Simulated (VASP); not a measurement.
# MnS (F222) in VASP: single point with r2SCAN

Aim: the single point of MnS with r2SCAN.

All numbers are computed with VASP 6.6.1; they aren't measurements. Logs are shortened: lines on timing, memory, paths and dates and some standing lists are left out, and cuts for length are marked.

## Step 1: The cell of the first run

The structure is orthorhombic, space group F222 (No. 22). Conventional cell: a = 4.760 Å, b = 5.600 Å, c = 6.440 Å, α = 90.00°, β = 90.00°, γ = 90.00°. Mn (site symmetry 222) has 4 S at 2.44 Å within 3.2 Å. S (site symmetry 222) has 4 Mn at 2.44 Å within 3.2 Å.

## Step 2: Single point, r2SCAN, collinear spin, ferromagnetic start (strain -0.1500 x Voigt [1, -1, 0, 0, 0, 0])

File POSCAR:

```
MnS
1.0
    0.0000000000      3.2200000000      2.8000000000
    2.3800000000      0.0000000000      2.8000000000
    2.3800000000      3.2200000000      0.0000000000
Mn S
1 1
Direct
    0.0000000000      0.0000000000      0.0000000000
    0.7500000000      0.7500000000      0.7500000000
```

File INCAR.step1:

```
SYSTEM = MnS
PREC     = Accurate       ! precision mode
ENCUT    = 520            ! plane-wave cutoff, eV
ISMEAR   = 0              ! smearing method
SIGMA    = 0.05           ! smearing width, eV
LREAL    = .False.        ! projectors in reciprocal space
LASPH    = .True.         ! aspherical terms in the spheres
NELM     = 150            ! most SCF steps
ISPIN    = 2              ! spin polarisation
MAGMOM   = 4.73 0.12      ! initial moments
LMAXMIX  = 4              ! l up to which the mixer works
NBANDS   = 20             ! bands
GGA      = PE             ! functional
ALGO     = Normal         ! electronic algorithm
EDIFF    = 1E-4           ! SCF threshold, eV
LWAVE    = .True.         ! write WAVECAR
LCHARG   = .False.        ! write CHGCAR
```

File INCAR.step2:

```
SYSTEM = MnS
PREC     = Accurate       ! precision mode
ENCUT    = 520            ! plane-wave cutoff, eV
EDIFF    = 1E-6           ! SCF threshold, eV
ISMEAR   = 0              ! smearing method
SIGMA    = 0.05           ! smearing width, eV
LREAL    = .False.        ! projectors in reciprocal space
LASPH    = .True.         ! aspherical terms in the spheres
NELM     = 150            ! most SCF steps
ALGO     = Normal         ! electronic algorithm
ISIF     = 2              ! what is computed and relaxed
LWAVE    = .False.        ! write WAVECAR
LCHARG   = .True.         ! write CHGCAR
ISPIN    = 2              ! spin polarisation
MAGMOM   = 4.73 0.12      ! initial moments
LORBIT   = 11             ! projections on sites
LMAXMIX  = 4              ! l up to which the mixer works
METAGGA  = R2SCAN         ! meta-GGA
LMIXTAU  = .True.       
LELF     = .True.         ! ELF
LVHAR    = .True.       
NBANDS   = 20             ! bands
ISTART   = 1
```

File KPOINTS:

```
regular mesh
0
Gamma
  10 10 10
  0 0 0
```

Potentials or basis: VASP PAW PBE potentials, release 64 (Mn_pv, S).

Started as:

```sh
$ cat potpaw_PBE.64/Mn_pv/POTCAR potpaw_PBE.64/S/POTCAR > POTCAR
$ cp INCAR.step1 INCAR
$ mpirun -np 1 vasp_std > vasp.out
$ cp INCAR.step2 INCAR
$ mpirun -np 1 vasp_std > vasp.out
```

OUTCAR:

```text
SYSTEM = MnS
   PREC = Accurate
   ENCUT = 520
   EDIFF = 1E-6
   ISMEAR = 0
   LREAL = .False.
   LASPH = .True.
   NELM = 150
   ISIF = 2
   ISPIN = 2
   LORBIT = 11
   METAGGA = R2SCAN
   ISTART = 1

 ion  position               nearest neighbor table
   1  0.000  0.000  0.000-   2 2.44   2 2.44   2 2.44   2 2.44
   2  0.750  0.750  0.750-   1 2.44   1 2.44   1 2.44   1 2.44

  LATTYP: Found a face centered orthorhombic cell.
 ALAT       =     4.7600000000
 B/A-ratio  =     1.1764705882
 C/A-ratio  =     1.3529411765

  Lattice vectors:

 A1 = (   0.0000000000,   3.2200000000,  -2.8000000000)
 A2 = (   2.3800000000,   3.2200000000,   0.0000000000)
 A3 = (   2.3800000000,   0.0000000000,  -2.8000000000)

Analysis of symmetry for initial positions (statically):
=====================================================================
 Subroutine PRICEL returns:
 Original cell was already a primitive cell.

 Routine SETGRP: Setting up the symmetry group for a
 face centered orthorhombic supercell.

 Subroutine GETGRP returns: Found  4 space group operations
 (whereof  4 operations were pure point group operations)
 out of a pool of  8 trial point group operations.

The static configuration has the point symmetry D_2 .

Analysis of symmetry for dynamics (positions and initial velocities):
=====================================================================
 Subroutine PRICEL returns:
 Original cell was already a primitive cell.

 Routine SETGRP: Setting up the symmetry group for a
 face centered orthorhombic supercell.

 Subroutine GETGRP returns: Found  4 space group operations
 (whereof  4 operations were pure point group operations)
 out of a pool of  8 trial point group operations.

The dynamic configuration has the point symmetry D_2 .

Analysis of structural, dynamic, and magnetic symmetry:
=====================================================================
 Subroutine PRICEL returns:
 Original cell was already a primitive cell.

 Routine SETGRP: Setting up the symmetry group for a
 face centered orthorhombic supercell.

 Subroutine GETGRP returns: Found  4 space group operations
 (whereof  4 operations were pure point group operations)
 out of a pool of  8 trial point group operations.

The overall configuration has the point symmetry D_2 .

 Subroutine INISYM returns: Found  4 space group operations
 (whereof  4 operations are pure point group operations),
 and found     1 'primitive' translations

----------------------------------------------------------------------------------------

                                     Primitive cell

  volume of cell :      42.9162

  direct lattice vectors                    reciprocal lattice vectors
     0.000000000  3.220000000  2.800000000    -0.210084034  0.155279503  0.178571429
     2.380000000  0.000000000  2.800000000     0.210084034 -0.155279503  0.178571429
     2.380000000  3.220000000  0.000000000     0.210084034  0.155279503 -0.178571429

  length of vectors
     4.267130183  3.674833330  4.004097901     0.316440801  0.316440801  0.316440801

  position of ions in fractional coordinates (direct lattice)
     0.000000000  0.000000000  0.000000000
     0.750000000  0.750000000  0.750000000

  ion indices of the primitive-cell ions
   primitive index   ion index
                 1           1
                 2           2

----------------------------------------------------------------------------------------

 KPOINTS: regular mesh

Automatic generation of k-mesh.
 Grid dimensions read from file:
 generate k-points for:   10   10   10

 Generating k-lattice:

  Cartesian coordinates                     Fractional coordinates (reciprocal lattice)
    -0.021008403  0.015527950  0.017857143     0.100000000  0.000000000  0.000000000
     0.021008403 -0.015527950  0.017857143     0.000000000  0.100000000  0.000000000
     0.021008403  0.015527950 -0.017857143     0.000000000  0.000000000  0.100000000

  Length of vectors
     0.031644080  0.031644080  0.031644080

  Shift w.r.t. Gamma in fractional coordinates (k-lattice)
     0.000000000  0.000000000  0.000000000

 Subroutine IBZKPT returns following result:
 ===========================================

 Found    171 irreducible k-points:

 Following reciprocal coordinates:
            Coordinates               Weight
  0.000000  0.000000  0.000000      1.000000
  0.100000 -0.000000 -0.000000      8.000000
  0.200000 -0.000000 -0.000000      8.000000
  0.300000  0.000000  0.000000      8.000000
  0.400000  0.000000  0.000000      8.000000
  0.500000  0.000000 -0.000000      4.000000
[... 16 lines left out ...]
  0.300000  0.300000  0.000000      2.000000
  0.400000  0.300000 -0.000000      8.000000
 [... further k-points ...]
   k-points           NKPTS =    171   k-points in BZ     NKDIM =    171   number of bands    NBANDS=     20
   number of dos      NEDOS =    301   number of ions     NIONS =      2
   total plane-waves  NPLWV =  26880
   dimension x,y,z NGX =    32 NGY =   28 NGZ =   30
   dimension x,y,z NGXF=    64 NGYF=   56 NGZF=   60
   ions per type =               1   1
   NGX,Y,Z   is equivalent  to a cutoff of  12.47, 12.67, 12.46 a.u.
   NGXF,Y,Z  is equivalent  to a cutoff of  24.93, 25.33, 24.91 a.u.
 SYSTEM =  MnS
   PREC   = accura    normal or accurate (medium, high low for compatibility)
   ISTART =      1    job   : 0-new  1-cont  2-samecut
   ICHARG =      0    charge: 1-file 2-atom 10-const
   ISPIN  =      2    spin polarized calculation?
   LNONCOLLINEAR =      F non collinear calculations
   LSORBIT =      F    spin-orbit coupling
   LASPH  =      T    aspherical Exc in radial PAW
   ENCUT  =  520.0 eV  38.22 Ry    6.18 a.u.   7.93  6.83  7.44*2*pi/ulx,y,z
   NELM   =    150;   NELMIN=  2; NELMDL=  0     # of ELM steps
   EDIFF  = 0.1E-05   stopping-criterion for ELM
   LREAL  =      F    real-space projection
   EDIFFG = 0.1E-04   stopping-criterion for IOM
   NSW    =      0    number of steps for IOM
   IBRION =     -1    ionic relax: 0-MD 1-quasi-New 2-CG
   NFREE  =      0    steps in history (QN), initial steepest desc. (CG)
   ISIF   =      2    stress and relaxation
   ISYM   =      2    0-nonsym 1-usesym 2-fastsym
   POTIM  = 0.5000    time-step for ionic-motion
   TEBEG  =    0.0;   TEEND  =   0.0 temperature during run
   PSTRESS=    0.0 pullay stress
   NELECT =      19.0000    total number of electrons
   NUPDOWN=      -1.0000    fix difference up-down
   EMIN   =  10.00;   EMAX   =-10.00  energy-range for DOS
   EFERMI =   0.00;   METHOD = LEGACY
   ISMEAR =     0;   SIGMA  =   0.05  broadening in eV -4-tet -1-fermi 0-gaus
   EFERMI_NEDOS =   21; number of points for ismear=-14 and -15
   IALGO  =     38    algorithm
   IMIX   =      4    mixing-type and parameters
     AMIX     =   0.40;   BMIX     =  1.00
     AMIX_MAG =   1.60;   BMIX_MAG =  1.00
  volume/ion in A,a.u.               =      21.46       144.81
  Fermi-wavevector in a.u.,A,eV,Ry     =   1.247726  2.357859 21.181810  1.556819
  Thomas-Fermi vector in A             =   2.381845
   LORBIT       =     11    0 simple, 1 ext, 2 COOP (PROOUT), +10 PAW based schemes
   METAGGA = R2SCAN    functional components
   LHFCALC =     F    Hartree Fock is set to
   AEXX    =    0.0000 exact exchange contribution
   IVDW    =     0    specifies the selected vdW correction
   LEPSILON=     F    determine dielectric tensor
   LRPA    =     F    only Hartree local field effects (RPA)
 spin polarized calculation
 Gauss-broadening in eV      SIGMA  =   0.05
  energy-cutoff  :      520.00
  volume of cell :       42.92
 maximum number of plane-waves:      1174
   NGX = 15   NGY = 13   NGZ = 15

 number of electron      19.0000001 magnetization       5.0000165

 Free energy of the ion-electron system (eV)
  ---------------------------------------------------
  ext. energy  EPLUGINS =         0.00000000
  ---------------------------------------------------
  free energy    TOTEN  =       -24.75082645 eV

  energy without entropy =      -24.75082645  energy(sigma->0) =      -24.75082645

 E-fermi :   4.8816     XC(G=0): -10.0196

 val. band max:        4.6923398177   @ k =   0.0000   0.0000   0.0000
 cond. band min:       5.0657052064   @ k =   0.5000   0.0000   0.5000
 fundamental gap:      0.3733653888
 Fermi energy:         4.8815813300

 spin component 1

 k-point     1 :       0.0000    0.0000    0.0000
  band No.  band energies     occupation
      1     -48.6555      1.00000
      2     -48.5890      1.00000
      3     -48.5264      1.00000
      4      -9.8971      1.00000
      5      -0.7836      1.00000
      6      -0.4570      1.00000
[... 12 lines left out ...]
     19      16.4159      0.00000
     20      17.6208      0.00000
[... 507 lines left out ...]
 k-point    24 :       0.4000    0.3000   -0.0000
  band No.  band energies     occupation
      1     -48.6579      1.00000
      2     -48.5931      1.00000
      3     -48.5264      1.00000
      4      -9.0657      1.00000
      5      -1.3615      1.00000
      6      -0.5866      1.00000
[... 12 lines left out ...]
     19      17.6248      0.00000
     20      20.6211      0.00000

 [... further k-points ...]

 spin component 2

 k-point     1 :       0.0000    0.0000    0.0000
  band No.  band energies     occupation
      1     -42.4490      1.00000
      2     -42.3968      1.00000
      3     -42.3478      1.00000
      4      -9.5642      1.00000
      5       1.0918      1.00000
      6       1.7208      1.00000
[... 12 lines left out ...]
     19      17.2825      0.00000
     20      19.1558      0.00000
[... 507 lines left out ...]
 k-point    24 :       0.4000    0.3000   -0.0000
  band No.  band energies     occupation
      1     -42.4527      1.00000
      2     -42.4033      1.00000
      3     -42.3479      1.00000
      4      -8.7544      1.00000
      5      -0.2534      1.00000
      6       0.9629      1.00000
[... 12 lines left out ...]
     19      18.6704      0.00000
     20      21.7358      0.00000

 [... further k-points ...]
[... 5 lines left out ...]
  --------------------------------------------------------------------------------------
  -------------------------------------------------------------------------------------
  Total        0.8001116     -0.9003477      0.9401843      0.0000000      0.0000000      0.0000000
  in kB       29.8703504    -33.6124354     35.0996460      0.0000000      0.0000000      0.0000000
  external PRESSURE =      10.4525203 kB  Pullay stress =       0.0000000 kB

 VOLUME and BASIS-vectors are now :
 -----------------------------------------------------------------------------
  energy-cutoff  :      520.00
  volume of cell :       42.92
      direct lattice vectors                 reciprocal lattice vectors
     0.000000000  3.220000000  2.800000000    -0.210084034  0.155279503  0.178571429
     2.380000000  0.000000000  2.800000000     0.210084034 -0.155279503  0.178571429
     2.380000000  3.220000000  0.000000000     0.210084034  0.155279503 -0.178571429

 POSITION                                       TOTAL-FORCE (eV/Angst)
 -----------------------------------------------------------------------------------
      0.00000      0.00000      0.00000         0.000000     -0.000000     -0.000000
      3.57000      4.83000      4.20000        -0.000000      0.000000      0.000000
 -----------------------------------------------------------------------------------
    total drift:                                0.000082      0.000046     -0.000335

  FREE ENERGIE OF THE ION-ELECTRON SYSTEM (eV)
  ---------------------------------------------------
  free  energy   TOTEN  =       -24.7508264533 eV

  energy  without entropy=      -24.7508264533  energy(sigma->0) =      -24.75082645

 total charge

# of ion       s       p       d       tot
------------------------------------------
    1        0.265   6.200   4.878  11.343
    2        1.304   2.490   0.000   3.793
--------------------------------------------------
tot          1.569   8.689   4.878  15.136

 magnetization (x)

# of ion       s       p       d       tot
------------------------------------------
    1        0.049   0.059   4.356   4.464
    2        0.015   0.072   0.000   0.088
--------------------------------------------------
tot          0.064   0.131   4.356   4.551
```

Run time: 20 min. Hardware: 1 thread of Intel Xeon 8259CL, shared host; peak memory 0.35 GiB.

Results:

* Free energy: -24.7508 eV
* Pressure: 1.0 GPa
* Band gap on the k mesh: 0.37 eV (least direct gap 1.00 eV)
* Net moment: 5.00 μB per cell
* Site moments: Mn +4.46; S +0.09 μB
* Valence electrons inside the program's atomic spheres: Mn 11.34; S 3.79

Levels at points of the mesh, in eV from the valence-band top:
Spin up:
```tsv
k point	band 9	band 10	band 11	band 12	band 13	band 14	band 15	band 16
(0.00, 0.00, 0.00)	-3.75	-0.88	-0.08	0.00	1.18	6.47	6.55	6.72
(0.50, 0.00, 0.00)	-3.73	-3.43	-1.53	-0.79	2.46	5.97	7.46	8.54
(0.50, 0.50, 0.00)	-3.81	-3.06	-2.93	-1.80	2.85	4.93	8.82	9.13
(0.50, 0.00, 0.50)	-3.78	-3.47	-2.53	-1.81	3.78	5.84	7.77	10.61
(0.00, 0.50, 0.50)	-3.40	-3.09	-2.66	-2.64	2.35	3.09	9.59	10.88
```
Spin down:
| k point | band 4 | band 5 | band 6 | band 7 | band 8 | band 9 | band 10 | band 11 |
| --- | --- | --- | --- | --- | --- | --- | --- | --- |
| (0.00, 0.00, 0.00) | -14.26 | -3.60 | -2.97 | -2.89 | 1.00 | 1.87 | 2.81 | 3.09 |
| (0.50, 0.00, 0.00) | -13.49 | -5.42 | -3.84 | -2.65 | 1.50 | 1.74 | 2.08 | 2.49 |
| (0.50, 0.50, 0.00) | -13.21 | -5.35 | -3.63 | -3.25 | 0.56 | 1.15 | 2.16 | 2.45 |
| (0.50, 0.00, 0.50) | -13.53 | -5.82 | -2.74 | -2.61 | 0.37 | 1.35 | 1.88 | 2.15 |
| (0.00, 0.50, 0.50) | -13.08 | -4.63 | -4.15 | -4.06 | 0.96 | 1.43 | 2.23 | 2.31 |

Caveat: the cell differs from its parent crystal (strain -0.1500 x Voigt [1, -1, 0, 0, 0, 0]); the stress differs along the axes, from -3 to 4 GPa; the PAW data sets were made with another functional, which shifts forces and pressure a little; a cell with one magnetic atom can't hold antiferromagnetic order, which such compounds often take.
